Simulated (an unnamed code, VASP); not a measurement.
ZnCd2Se3 in VASP and in the unnamed code

```
CELL_PARAMETERS angstrom
-2.12686 2.12686 9.13612
2.12686 -2.12686 9.13612
2.12686 2.12686 -9.13612
ATOMIC_POSITIONS crystal
Zn 0.50000 0.50000 0.00000
Cd 0.83806 0.83806 0.00000
Cd 0.16194 0.16194 0.00000
Se 0.42654 0.92654 0.50000
Se 0.07346 0.57346 0.50000
Se 0.75000 0.25000 0.50000
```

Alike in both runs: functional PBE; k mesh 10 × 10 × 10; no spin polarisation.

The unnamed code relaxed the structure, and its values are those at the end. VASP's run is a single point on that final structure, the one shown.

```csv
,VASP,unnamed code
version,VASP 6.6.1,unnamed code
potentials or method,"VASP PAW PBE potentials, release 64 (Zn, Cd, Se)","scalar-relativistic, plane waves, PAW"
plane-wave cutoff (eV),500,420
occupations,"gaussian, width 0.01 eV",fixed
valence electrons in the cell,54,100
```

```csv
,VASP,unnamed code,unnamed code less VASP
gap on the k mesh at the Fermi level (eV),0.61,0.61,0.000
least direct gap on the mesh (eV),0.61,0.61,0.000
pressure (GPa),0.2,0.0,-0.24
rms of the force components (eV/Å),0.005,0.000,-0.0049
```

VASP's potentials hold 54 valence electrons a cell and the unnamed code's 100, so a difference there can come from the potentials and not from the codes.

Time and hardware:

|  | VASP | unnamed code |
| --- | --- | --- |
| wall time | not given | 116 s |
| run on | 1 core | 4 threads |
| processor | Intel Xeon 8259CL | Arm Neoverse V1 |
| launch command | `mpirun -np 1 vasp_std > vasp.out` | `dft run input.yaml --threads 4 --pin off --max-ram 8192MiB --backend cpu --events-out ev --progress --plain --runs-dir out` |

Each run was timed once on a shared host, so it is rough. The unnamed code's time covers its whole relaxation, of 4 steps. The unnamed code was a development build.
